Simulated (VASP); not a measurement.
# Si8BO16 (a cell with a defect) in VASP: notebook, part 2 of 2

VASP 6.6.1. The steps go on from the part before.

### 4 Single point, PBE, collinear spin

The input, INCAR:

```
ALGO = Normal
EDIFF = 1E-6
ENCUT = 520
GGA = PE
GGA_COMPAT = F
ISIF = 2
ISMEAR = -1
ISPIN = 2
LASPH = T
LCHARG = T
LELF = T
LORBIT = 11
LREAL = F
LVHAR = T
LWAVE = F
MAGMOM = 0 0 0 0 0 0 0 0 0 0 0 0 0 0 0 0 0 0 0 0 0 0 0 0 0.13
NBANDS = 88
NELM = 200
PREC = Accurate
SIGMA = 0.02
```

The input, KPOINTS:

```
k-points
0
Gamma
  1 1 1
```

The input, POSCAR:

```
Si8BO16
1.0
   -3.0730090000      3.5375600000      6.0459070000
    3.3790160000     -3.2603180000      6.0459070000
    3.2383750000      6.7978770000      0.0000000000
Si O B
8 16 1
Direct
    0.3834156139      0.4641164437      0.1041518487
    0.3316468804      0.0985780635      0.0459665711
    0.6822437355      0.1633365885      0.0884468887
    0.9387571766      0.2183396824      0.3278298444
    0.8450844419      1.0548124636      0.6356965775
    0.7834763941      0.6294795115      0.4979067184
    0.0999743428      0.6686944442      0.5399908378
    0.3796398111      0.6954346153      0.8004174515
    0.3677314648      0.6405208951     -0.0018491533
    0.5249222618      0.0497971310      0.1007682966
    0.6056974521      0.3857666905      0.1044048025
    0.8414181098      0.1102670550      0.1966700215
    0.1672906012      0.1174640271      0.2298908237
    0.8735662107      0.4424811582      0.3091754088
    0.2992384343      0.2924841973     -0.0018362236
    0.2176658590      0.5479595467      0.3122322362
    0.9085367869      0.2163233871      0.5503011656
   -0.0696664776      0.6013650300      0.6209571866
    0.0503829503      0.8754665541      0.5379277464
    0.2086280707      0.6556922042      0.7099614745
    0.5873923689      0.6119975655      0.6254409914
    0.3802482535      0.9145781472      0.8569829351
    0.6818310450      1.0155817666      0.5427431656
    0.7864410708      0.1118526012      0.8573401041
    0.7083150895     -0.1336122368      0.4029602906
```

Potentials or basis: VASP PAW PBE potentials, release 64 (Si, O, B).

Run with:

```
> cat potpaw_PBE.64/Si/POTCAR potpaw_PBE.64/O/POTCAR potpaw_PBE.64/B/POTCAR > POTCAR
> mpirun -np 1 vasp_gam > vasp.out
```

OUTCAR:

```text
EDIFF = 1E-6
   ENCUT = 520
   GGA = PE
   ISIF = 2
   ISMEAR = -1
   ISPIN = 2
   LASPH = T
   LORBIT = 11
   LREAL = F
   NELM = 200
   PREC = Accurate

 ion  position               nearest neighbor table
   1  0.383  0.464  0.104-  16 1.64  11 1.66   9 1.69  15 1.74   3 2.77   2 2.89
   2  0.332  0.099  0.046-  15 1.57  13 1.58  10 1.61  22 1.69   1 2.89   3 2.93   4 3.02
   3  0.682  0.163  0.088-  11 1.63  12 1.64  10 1.65  24 1.65   1 2.77   2 2.93   4 3.02
   4  0.939  0.218  0.328-  12 1.60  13 1.63  17 1.64  14 1.71   5 2.87   6 2.96   2 3.02   3 3.02

   5  0.845  0.055  0.636-  24 1.56  17 1.62  23 1.63  19 1.69  25 2.63   4 2.87   7 2.94
   6  0.783  0.629  0.498-  18 1.62  21 1.62  14 1.67  25 2.08   7 2.60   4 2.96
   7  0.100  0.669  0.540-  19 1.54  18 1.55  16 1.68  20 1.69   6 2.60   5 2.94
   8  0.380  0.695  0.800-   9 1.61  22 1.65  21 1.68  20 1.68
   9  0.368  0.641  0.998-   8 1.61   1 1.69
  10  0.525  0.050  0.101-   2 1.61   3 1.65
  11  0.606  0.386  0.104-   3 1.63   1 1.66
  12  0.841  0.110  0.197-   4 1.60   3 1.64
  13  0.167  0.117  0.230-   2 1.58   4 1.63
  14  0.874  0.442  0.309-   6 1.67   4 1.71
[... 8 lines left out ...]
  23  0.682  0.016  0.543-  25 1.33   5 1.63
  24  0.786  0.112  0.857-   5 1.56   3 1.65
  25  0.708  0.866  0.403-  23 1.33   6 2.08   5 2.63

  LATTYP: Found a triclinic cell.
 ALAT       =     7.6550907272
 B/A-ratio  =     1.5331328473
 C/A-ratio  =     0.9992342897
 COS(alpha) =     0.0060077031
 COS(beta)  =     0.2499451556
 COS(gamma) =     0.7771528145

  Lattice vectors:

 A1 = (  -3.3790160000,   3.2603180000,  -6.0459070000)
 A2 = (  -0.1406410000,  10.0581950000,  -6.0459070000)
 A3 = (   3.0730090000,  -3.5375600000,  -6.0459070000)

Analysis of symmetry for initial positions (statically):
=====================================================================
 Subroutine PRICEL returns:
 Original cell was already a primitive cell.

 Routine SETGRP: Setting up the symmetry group for a
 triclinic supercell.

 Subroutine GETGRP returns: Found  1 space group operations
 (whereof  1 operations were pure point group operations)
 out of a pool of  2 trial point group operations.

The static configuration has the point symmetry C_1 .

Analysis of symmetry for dynamics (positions and initial velocities):
=====================================================================
 Subroutine PRICEL returns:
 Original cell was already a primitive cell.

 Routine SETGRP: Setting up the symmetry group for a
 triclinic supercell.

 Subroutine GETGRP returns: Found  1 space group operations
 (whereof  1 operations were pure point group operations)
 out of a pool of  2 trial point group operations.

The dynamic configuration has the point symmetry C_1 .

Analysis of structural, dynamic, and magnetic symmetry:
=====================================================================
 Subroutine PRICEL returns:
 Original cell was already a primitive cell.

 Routine SETGRP: Setting up the symmetry group for a
 triclinic supercell.

 Subroutine GETGRP returns: Found  1 space group operations
 (whereof  1 operations were pure point group operations)
 out of a pool of  2 trial point group operations.

The overall configuration has the point symmetry C_1 .

 Subroutine INISYM returns: Found  1 space group operations
[... 129 lines left out ...]
   PSTRESS=    0.0 pullay stress
   NELECT =     131.0000    total number of electrons
   NUPDOWN=      -1.0000    fix difference up-down
   EMIN   =  10.00;   EMAX   =-10.00  energy-range for DOS
   EFERMI =   0.00;   METHOD = LEGACY
   ISMEAR =    -1;   SIGMA  =   0.02  broadening in eV -4-tet -1-fermi 0-gaus
   EFERMI_NEDOS =   21; number of points for ismear=-14 and -15
   IALGO  =     38    algorithm
   IMIX   =      4    mixing-type and parameters
     AMIX     =   0.40;   BMIX     =  1.00
     AMIX_MAG =   1.60;   BMIX_MAG =  1.00
  volume/ion in A,a.u.               =      15.93       107.51
  Fermi-wavevector in a.u.,A,eV,Ry     =   1.130073  2.135528 17.375519  1.277065
  Thomas-Fermi vector in A             =   2.266768
   LORBIT       =     11    0 simple, 1 ext, 2 COOP (PROOUT), +10 PAW based schemes
   GGA     = PE    functional components
   LHFCALC =     F    Hartree Fock is set to
   AEXX    =    0.0000 exact exchange contribution
   IVDW    =     0    specifies the selected vdW correction
   LEPSILON=     F    determine dielectric tensor
   LRPA    =     F    only Hartree local field effects (RPA)
 spin polarized calculation
  energy-cutoff  :      520.00
  volume of cell :      398.27
 maximum number of plane-waves:      5345
 NGX is ok and might be reduce to    60

 number of electron     131.0000021 magnetization       0.9999801

 Free energy of the ion-electron system (eV)
  ---------------------------------------------------
  ext. energy  EPLUGINS =         0.00000000
  ---------------------------------------------------
  free energy    TOTEN  =      -188.61708162 eV

  energy without entropy =     -188.61708162  energy(sigma->0) =     -188.61708162

 E-fermi :   2.8094     XC(G=0):  -7.8637

 val. band max:        2.3316175148   @ k =   0.0000   0.0000   0.0000
 cond. band min:       4.0743306618   @ k =   0.0000   0.0000   0.0000
 fundamental gap:      1.7427131470
 Fermi energy:         2.8094407882

 spin component 1

 k-point     1 :       0.0000    0.0000    0.0000
  band No.  band energies     occupation
      1     -20.5061      1.00000
      2     -20.0486      1.00000
      3     -19.8317      1.00000
      4     -19.4398      1.00000
      5     -19.2496      1.00000
      6     -19.0186      1.00000
[... 69 lines left out ...]
     76       8.0224      0.00000
     77       8.2916      0.00000
 Fermi energy:         2.8094407882

 spin component 2

 k-point     1 :       0.0000    0.0000    0.0000
  band No.  band energies     occupation
      1     -20.4688      1.00000
      2     -20.0118      1.00000
      3     -19.7942      1.00000
      4     -19.4292      1.00000
      5     -19.2447      1.00000
      6     -19.0030      1.00000
[... 69 lines left out ...]
     76       8.0711      0.00000
     77       8.4053      0.00000
 [bands above 77 left out]

------------------------ aborting loop because EDIFF is reached ----------------------------------------

  FORCE on cell =-STRESS in cart. coord.  units (eV):
  Direction    XX          YY          ZZ          XY          YZ          ZX
  --------------------------------------------------------------------------------------
  -------------------------------------------------------------------------------------
  Total        6.3866888      1.4625468     11.1522075     -5.5787409     -3.9883182      0.7005531
  in kB       25.6927059      5.8836099     44.8636839    -22.4424507    -16.0444152      2.8182219
  external PRESSURE =      25.4799999 kB  Pullay stress =       0.0000000 kB

 VOLUME and BASIS-vectors are now :
 -----------------------------------------------------------------------------
  energy-cutoff  :      520.00
  volume of cell :      398.27
      direct lattice vectors                 reciprocal lattice vectors
    -3.073009000  3.537560000  6.045907000    -0.103194909  0.049160027  0.084184982
     3.379016000 -3.260318000  6.045907000     0.103194909 -0.049160027  0.081216173
     3.238375000  6.797877000  0.000000000     0.103194925  0.097944717 -0.004857233

 POSITION                                       TOTAL-FORCE (eV/Angst)
 -----------------------------------------------------------------------------------
      0.72730      0.55120      5.12410         1.364753     -2.034776     -0.789177
     -0.53720      1.16430      2.60110        -2.932973      0.095395     -2.146746
     -1.25820      2.48220      5.11230        -1.974453     -0.463692     -0.365094
     -1.08540      4.83760      6.99570         0.761402     -0.587680      3.220767
     -0.35312      7.13222      5.44069        -1.789129      0.537883      1.786234
      1.33180      4.10400      8.54260        -0.900983     -2.002463     -2.533541
[... 17 lines left out ...]
      0.73760      8.24550      5.43100        -0.385066      1.129205     -0.469452
      2.05582      2.42028      9.52051        -0.356653      1.061177     -1.181353
 -----------------------------------------------------------------------------------
    total drift:                               -0.000760      0.001111     -0.000149

  FREE ENERGIE OF THE ION-ELECTRON SYSTEM (eV)
  ---------------------------------------------------
  free  energy   TOTEN  =      -188.6170816163 eV

  energy  without entropy=     -188.6170816162  energy(sigma->0) =     -188.61708162

 total charge

# of ion       s       p       d       tot
------------------------------------------
    1        0.624   0.896   0.000   1.520
    2        0.663   1.034   0.000   1.697
    3        0.640   0.966   0.000   1.606
    4        0.644   0.972   0.000   1.616
    5        0.654   1.002   0.000   1.656
    6        0.695   0.974   0.000   1.668
[... 17 lines left out ...]
   24        1.548   3.730   0.000   5.278
   25        0.765   1.078   0.000   1.843
--------------------------------------------------
tot         30.868  67.465   0.000  98.333

 magnetization (x)

# of ion       s       p       d       tot
------------------------------------------
    1       -0.000   0.000   0.000   0.000
    2        0.000   0.000   0.000   0.000
    3        0.000  -0.000   0.000   0.000
    4       -0.000  -0.000   0.000  -0.001
    5        0.005   0.005   0.000   0.010
    6        0.032   0.045   0.000   0.076
[... 17 lines left out ...]
   24        0.001   0.002   0.000   0.003
   25        0.103   0.245   0.000   0.349
--------------------------------------------------
tot          0.149   0.391   0.000   0.540
```

Wall time 3.2 min (1 thread of Intel Xeon 8481C, shared host); peak memory 0.61 GiB.

Results:

- Free energy: -188.6171 eV
- Pressure: 2.5 GPa
- Largest force: 6.044 eV/Å
- Net moment: 1.00 μB per cell
- Site moments: Si +0.00, -0.00, +0.01, +0.08 (each value once); O +0.00, +0.01, -0.00, +0.02, +0.05 (each value once); B +0.35 μB
- Valence electrons inside the program's atomic spheres: Si 1.52, 1.70, 1.61, 1.62, 1.66, 1.67, 1.71, 1.55; O 5.19, 5.23, 5.24, 5.26, 5.16, 5.20, 5.22, 5.27, 5.21, 5.28 (each value once); B 1.84

Forces on the atoms (eV/Å):
```
Si   1.365 -2.035 -0.789
Si  -2.933  0.095 -2.147
Si  -1.974 -0.464 -0.365
Si   0.761 -0.588  3.221
Si  -1.789  0.538  1.786
Si  -0.901 -2.002 -2.534
Si  -3.938  3.712  2.691
Si  -0.575 -2.182  1.004
O   -0.965  1.811 -1.676
O   -0.142  2.041  2.301
O    2.417 -0.311 -0.971
O    0.235 -1.043 -1.766
O    1.034  0.230 -1.306
O   -0.542  1.544 -1.114
O    0.924 -1.375  3.731
O    0.095  1.117  0.708
O    0.264 -1.047 -0.383
O    1.067  0.426 -2.134
O    3.335 -2.711  1.473
O   -0.754  0.576  1.160
O    0.900  0.380 -1.518
O    2.011 -0.375  0.001
O    0.847 -0.528  0.277
O   -0.385  1.129 -0.469
B   -0.357  1.061 -1.181
```

Stress tensor (GPa, compression positive):
```
 2.57 -2.24  0.28
-2.24  0.59 -1.60
 0.28 -1.60  4.49
```

Levels at points of the mesh, in eV from the Fermi level:
Spin up:
| k point | band 62 | band 63 | band 64 | band 65 | band 66 | band 67 | band 68 | band 69 | band 70 | band 71 |
| --- | --- | --- | --- | --- | --- | --- | --- | --- | --- | --- |
| (0.00, 0.00, 0.00) | -3.89 | -3.71 | -3.64 | -3.40 | -0.48 | 1.26 | 1.90 | 3.75 | 3.90 | 4.28 |
Spin down:
```
           k point  band 63  band 64  band 65  band 66  band 67  band 68
(0.00, 0.00, 0.00)    -3.63    -3.51    -3.32     1.34     1.73     1.97
```

Caveat: the k points lie up to 0.89 Å⁻¹ apart, too coarse for converged energies, forces and pressures.

### 5 Overview

| cell | pressure (GPa) | moment (μB) | largest force (eV/Å) |
| --- | --- | --- | --- |
| as given, atomic positions A | -0.7 | 1.00 | 5.04 |
| as given, atomic positions B | 0.3 | 1.00 | 4.13 |
| as given, atomic positions C | 2.5 | 1.00 | 6.04 |

Alike in all rows: task single point; level PBE; potentials or basis VASP PAW PBE potentials, release 64 (Si, O, B); spin collinear; k mesh 1 × 1 × 1; cutoff (eV) 520; smearing fermi-dirac 0.02 eV.

Caveats: all runs use coarse meshes.

Absolute energies hang on the potentials; compare differences alone.
